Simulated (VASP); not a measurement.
# Al3Cu in VASP: a series of runs

Runs on Al3Cu. Level: PBEsol. Tasks: single point.

Everything below comes from runs of VASP 6.6.1. Logs are shortened: lines on timing, memory, paths and dates and some standing lists are left out, and cuts for length are marked.

**1. The cell of the first run**

The structure is cubic, space group Pm-3m (No. 221). The conventional cell has a = 3.950 Å, b = 3.950 Å, c = 3.950 Å, α = 90.00°, β = 90.00°, γ = 90.00°. Within 3.7 Å of Cu (site symmetry m-3m) lie 12 Al at 2.79 Å. Al (site symmetry 4/mmm) has 4 Cu at 2.79 Å and 8 Al at 2.79 Å within 3.7 Å.

**2. Single point, PBEsol (volume scaled by 1.02)**

INCAR

```
SYSTEM = Al3Cu
PREC = Accurate ; ENCUT = 600
EDIFF = 1E-6 ; ISMEAR = -1
SIGMA = 0.05 ; LREAL = .False.
LASPH = .True. ; NELM = 120
ALGO = Normal ; ISIF = 2
LWAVE = .False. ; LCHARG = .False.
GGA = PS ; NBANDS = 18
GGA_COMPAT = .False.
```

KPOINTS

```
Automatic mesh
0
Gamma
  7 7 7
  0 0 0
```

POSCAR

```
Al3Cu
1.0
    3.9501395123      0.0000000000      0.0000000000
    0.0000000000      3.9501395123      0.0000000000
    0.0000000000      0.0000000000      3.9501395123
Cu Al
1 3
Direct
    0.0000000000      0.0000000000      0.0000000000
    0.5000000000      0.5000000000      0.0000000000
    0.5000000000      0.0000000000      0.5000000000
    0.0000000000      0.5000000000      0.5000000000
```

Potentials or basis: VASP PAW PBE potentials, release 64 (Cu, Al).

On the command line:

```sh
$ cat potpaw_PBE.64/Cu/POTCAR potpaw_PBE.64/Al/POTCAR > POTCAR
$ mpirun -np 1 vasp_std > vasp.out
```

OUTCAR:

```text
SYSTEM = Al3Cu
   PREC = Accurate
   ENCUT = 600
   EDIFF = 1E-6
   ISMEAR = -1
   LREAL = .False.
   LASPH = .True.
   NELM = 120
   ISIF = 2
   GGA = PS

 ion  position               nearest neighbor table
   1  0.000  0.000  0.000-   2 2.79   3 2.79   4 2.79   3 2.79   4 2.79   2 2.79   4 2.79   4 2.79
                             2 2.79   3 2.79   3 2.79   2 2.79
   2  0.500  0.500  0.000-   1 2.79   3 2.79   4 2.79   3 2.79   4 2.79   1 2.79   3 2.79   3 2.79
                             1 2.79   4 2.79   4 2.79   1 2.79
   3  0.500  0.000  0.500-   1 2.79   2 2.79   4 2.79   1 2.79   2 2.79   2 2.79   4 2.79   2 2.79
                             1 2.79   4 2.79   1 2.79   4 2.79
   4  0.000  0.500  0.500-   1 2.79   2 2.79   3 2.79   1 2.79   2 2.79   1 2.79   3 2.79   1 2.79
                             2 2.79   3 2.79   2 2.79   3 2.79

  LATTYP: Found a simple cubic cell.
 ALAT       =     3.9501395123

  Lattice vectors:

 A1 = (   3.9501395123,   0.0000000000,   0.0000000000)
 A2 = (   0.0000000000,   3.9501395123,   0.0000000000)
 A3 = (   0.0000000000,   0.0000000000,   3.9501395123)

Analysis of symmetry for initial positions (statically):
=====================================================================
 Subroutine PRICEL returns:
 Original cell was already a primitive cell.

 Routine SETGRP: Setting up the symmetry group for a
 simple cubic supercell.

 Subroutine GETGRP returns: Found 48 space group operations
 (whereof 48 operations were pure point group operations)
 out of a pool of 48 trial point group operations.

The static configuration has the point symmetry O_h .

Analysis of symmetry for dynamics (positions and initial velocities):
=====================================================================
 Subroutine PRICEL returns:
 Original cell was already a primitive cell.

 Routine SETGRP: Setting up the symmetry group for a
 simple cubic supercell.

 Subroutine GETGRP returns: Found 48 space group operations
 (whereof 48 operations were pure point group operations)
 out of a pool of 48 trial point group operations.

The dynamic configuration has the point symmetry O_h .

 Subroutine INISYM returns: Found 48 space group operations
 (whereof 48 operations are pure point group operations),
 and found     1 'primitive' translations

----------------------------------------------------------------------------------------

                                     Primitive cell

  volume of cell :      61.6364

  direct lattice vectors                    reciprocal lattice vectors
     3.950139512  0.000000000  0.000000000     0.253155616  0.000000000  0.000000000
     0.000000000  3.950139512  0.000000000     0.000000000  0.253155616  0.000000000
     0.000000000  0.000000000  3.950139512     0.000000000  0.000000000  0.253155616

  length of vectors
     3.950139512  3.950139512  3.950139512     0.253155616  0.253155616  0.253155616

  position of ions in fractional coordinates (direct lattice)
     0.000000000  0.000000000  0.000000000
     0.500000000  0.500000000  0.000000000
     0.500000000  0.000000000  0.500000000
     0.000000000  0.500000000  0.500000000

  ion indices of the primitive-cell ions
   primitive index   ion index
                 1           1
                 2           2
                 3           3
                 4           4

----------------------------------------------------------------------------------------

 KPOINTS: Automatic mesh

Automatic generation of k-mesh.
 Grid dimensions read from file:
 generate k-points for:    7    7    7

 Generating k-lattice:

  Cartesian coordinates                     Fractional coordinates (reciprocal lattice)
     0.036165088  0.000000000  0.000000000     0.142857143  0.000000000  0.000000000
     0.000000000  0.036165088  0.000000000     0.000000000  0.142857143  0.000000000
     0.000000000  0.000000000  0.036165088     0.000000000  0.000000000  0.142857143

  Length of vectors
     0.036165088  0.036165088  0.036165088

  Shift w.r.t. Gamma in fractional coordinates (k-lattice)
     0.000000000  0.000000000  0.000000000

 Subroutine IBZKPT returns following result:
 ===========================================

 Found     20 irreducible k-points:

 Following reciprocal coordinates:
            Coordinates               Weight
  0.000000  0.000000  0.000000      1.000000
  0.142857  0.000000  0.000000      6.000000
  0.285714  0.000000  0.000000      6.000000
  0.428571  0.000000  0.000000      6.000000
  0.142857  0.142857  0.000000     12.000000
  0.285714  0.142857  0.000000     24.000000
[... 12 lines left out ...]
  0.428571  0.428571  0.285714     24.000000
  0.428571  0.428571  0.428571      8.000000
   k-points           NKPTS =     20   k-points in BZ     NKDIM =     20   number of bands    NBANDS=     18
   number of dos      NEDOS =    301   number of ions     NIONS =      4
   total plane-waves  NPLWV =  32768
   dimension x,y,z NGX =    32 NGY =   32 NGZ =   32
   dimension x,y,z NGXF=    64 NGYF=   64 NGZF=   64
   ions per type =               1   3
   NGX,Y,Z   is equivalent  to a cutoff of  13.47, 13.47, 13.47 a.u.
   NGXF,Y,Z  is equivalent  to a cutoff of  26.94, 26.94, 26.94 a.u.
 SYSTEM =  Al3Cu
   PREC   = accura    normal or accurate (medium, high low for compatibility)
   ISTART =      0    job   : 0-new  1-cont  2-samecut
   ICHARG =      2    charge: 1-file 2-atom 10-const
   ISPIN  =      1    spin polarized calculation?
   LNONCOLLINEAR =      F non collinear calculations
   LSORBIT =      F    spin-orbit coupling
   LASPH  =      T    aspherical Exc in radial PAW
   ENCUT  =  600.0 eV  44.10 Ry    6.64 a.u.   7.89  7.89  7.89*2*pi/ulx,y,z
   NELM   =    120;   NELMIN=  2; NELMDL= -5     # of ELM steps
   EDIFF  = 0.1E-05   stopping-criterion for ELM
   LREAL  =      F    real-space projection
   EDIFFG = 0.1E-04   stopping-criterion for IOM
   NSW    =      0    number of steps for IOM
   IBRION =     -1    ionic relax: 0-MD 1-quasi-New 2-CG
   NFREE  =      0    steps in history (QN), initial steepest desc. (CG)
   ISIF   =      2    stress and relaxation
   ISYM   =      2    0-nonsym 1-usesym 2-fastsym
   POTIM  = 0.5000    time-step for ionic-motion
   TEBEG  =    0.0;   TEEND  =   0.0 temperature during run
   PSTRESS=    0.0 pullay stress
   NELECT =      20.0000    total number of electrons
   NUPDOWN=      -1.0000    fix difference up-down
   EMIN   =  10.00;   EMAX   =-10.00  energy-range for DOS
   EFERMI =   0.00;   METHOD = LEGACY
   ISMEAR =    -1;   SIGMA  =   0.05  broadening in eV -4-tet -1-fermi 0-gaus
   EFERMI_NEDOS =   21; number of points for ismear=-14 and -15
   IALGO  =     38    algorithm
   IMIX   =      4    mixing-type and parameters
     AMIX     =   0.40;   BMIX     =  1.00
     AMIX_MAG =   1.60;   BMIX_MAG =  1.00
  volume/ion in A,a.u.               =      15.41       103.99
  Fermi-wavevector in a.u.,A,eV,Ry     =   1.124965  2.125876 17.218806  1.265547
  Thomas-Fermi vector in A             =   2.261640
   LORBIT       =      0    0 simple, 1 ext, 2 COOP (PROOUT), +10 PAW based schemes
   GGA     = PS    functional components
   LHFCALC =     F    Hartree Fock is set to
   AEXX    =    0.0000 exact exchange contribution
   IVDW    =     0    specifies the selected vdW correction
   LEPSILON=     F    determine dielectric tensor
   LRPA    =     F    only Hartree local field effects (RPA)
 non-spin polarized calculation
  energy-cutoff  :      600.00
  volume of cell :       61.64
 maximum number of plane-waves:      2103
 NGX is ok and might be reduce to    32
   NGX = 15   NGY = 15   NGZ = 15

 number of electron      20.0000018 magnetization

 Free energy of the ion-electron system (eV)
  ---------------------------------------------------
  ext. energy  EPLUGINS =         0.00000000
  ---------------------------------------------------
  free energy    TOTEN  =       -16.69446438 eV

  energy without entropy =      -16.68515683  energy(sigma->0) =      -16.68981061

 E-fermi :   7.8539     XC(G=0): -10.7496

 val. band max:        7.8219949151   @ k =   0.1429   0.0000   0.0000
 cond. band min:       7.9067560583   @ k =   0.2857   0.2857   0.2857
 fundamental gap:      0.0847611432
 Fermi energy:         7.8538935177

 k-point     1 :       0.0000    0.0000    0.0000
  band No.  band energies     occupation
      1      -3.0356      2.00000
      2       3.7498      2.00000
      3       3.7498      2.00000
      4       4.4469      2.00000
      5       4.4469      2.00000
      6       4.4469      2.00000
[... 10 lines left out ...]
     17      14.8610      0.00000
     18      14.8610      0.00000

 k-point     2 :       0.1429    0.0000    0.0000
  band No.  band energies     occupation
      1      -2.8415      2.00000
      2       3.2582      2.00000
      3       3.7926      2.00000
      4       4.3397      2.00000
      5       4.3397      2.00000
      6       4.4527      2.00000
[... 10 lines left out ...]
     17      14.8869      0.00000
     18      14.9250      0.00000

 k-point     3 :       0.2857    0.0000    0.0000
  band No.  band energies     occupation
      1      -2.2642      2.00000
      2       1.6629      2.00000
      3       3.8908      2.00000
      4       4.1754      2.00000
      5       4.1754      2.00000
      6       4.4658      2.00000
[... 10 lines left out ...]
     17      15.3089      0.00000
     18      15.4556      0.00000

 k-point     4 :       0.4286    0.0000    0.0000
  band No.  band energies     occupation
      1      -1.3342      2.00000
      2       0.0783      2.00000
      3       3.9716      2.00000
      4       4.0795      2.00000
      5       4.0795      2.00000
      6       4.4764      2.00000
[... 291 lines left out ...]
      4       3.6555      2.00000
      5       3.9893      2.00000
      6       4.1041      2.00000
[... 10 lines left out ...]
     17      16.6933      0.00000
     18      17.3404      0.00000

 k-point    19 :       0.4286    0.4286    0.2857
  band No.  band energies     occupation
      1       0.9530      2.00000
      2       2.2644      2.00000
      3       2.2734      2.00000
      4       3.4074      2.00000
      5       4.0230      2.00000
      6       4.1582      2.00000
[... 10 lines left out ...]
     17      17.4600      0.00000
     18      18.2162      0.00000

 k-point    20 :       0.4286    0.4286    0.4286
  band No.  band energies     occupation
      1       1.7495      2.00000
      2       2.7153      2.00000
      3       2.7153      2.00000
      4       3.3898      2.00000
      5       3.9983      2.00000
      6       4.0620      2.00000
[... 10 lines left out ...]
     17      19.2243      0.00000
     18      19.5551      0.00000

------------------------ aborting loop because EDIFF is reached ----------------------------------------

  FORCE on cell =-STRESS in cart. coord.  units (eV):
  Direction    XX          YY          ZZ          XY          YZ          ZX
  --------------------------------------------------------------------------------------
  -------------------------------------------------------------------------------------
  Total       -1.6058934     -1.6058934     -1.6058934      0.0000000      0.0000000      0.0000000
  in kB      -41.7436096    -41.7436096    -41.7436096      0.0000000      0.0000000      0.0000000
  external PRESSURE =     -41.7436096 kB  Pullay stress =       0.0000000 kB

 VOLUME and BASIS-vectors are now :
 -----------------------------------------------------------------------------
  energy-cutoff  :      600.00
  volume of cell :       61.64
      direct lattice vectors                 reciprocal lattice vectors
     3.950139512  0.000000000  0.000000000     0.253155616  0.000000000  0.000000000
     0.000000000  3.950139512  0.000000000     0.000000000  0.253155616  0.000000000
     0.000000000  0.000000000  3.950139512     0.000000000  0.000000000  0.253155616

 POSITION                                       TOTAL-FORCE (eV/Angst)
 -----------------------------------------------------------------------------------
      0.00000      0.00000      0.00000         0.000000      0.000000      0.000000
      1.97507      1.97507      0.00000         0.000000      0.000000      0.000000
      1.97507      0.00000      1.97507         0.000000      0.000000      0.000000
      0.00000      1.97507      1.97507         0.000000      0.000000      0.000000
 -----------------------------------------------------------------------------------
    total drift:                               -0.000000      0.000000      0.000000

  FREE ENERGIE OF THE ION-ELECTRON SYSTEM (eV)
  ---------------------------------------------------
  free  energy   TOTEN  =       -16.6944643790 eV

  energy  without entropy=      -16.6851568325  energy(sigma->0) =      -16.68981061
```

Run time: 45 s. Hardware: 1 thread of Intel Xeon 8259CL, shared host; peak memory 0.18 GiB.

What came out:

* Free energy: -16.6945 eV
* Pressure: -4.2 GPa
* Band gap on the k mesh: zero (band 10 reaches 9.85 eV, above the bottom of band 11 at 6.21 eV)

Caveat: the PAW data sets were made with another functional, which shifts forces and pressure a little.

[end of part 1 of 2]
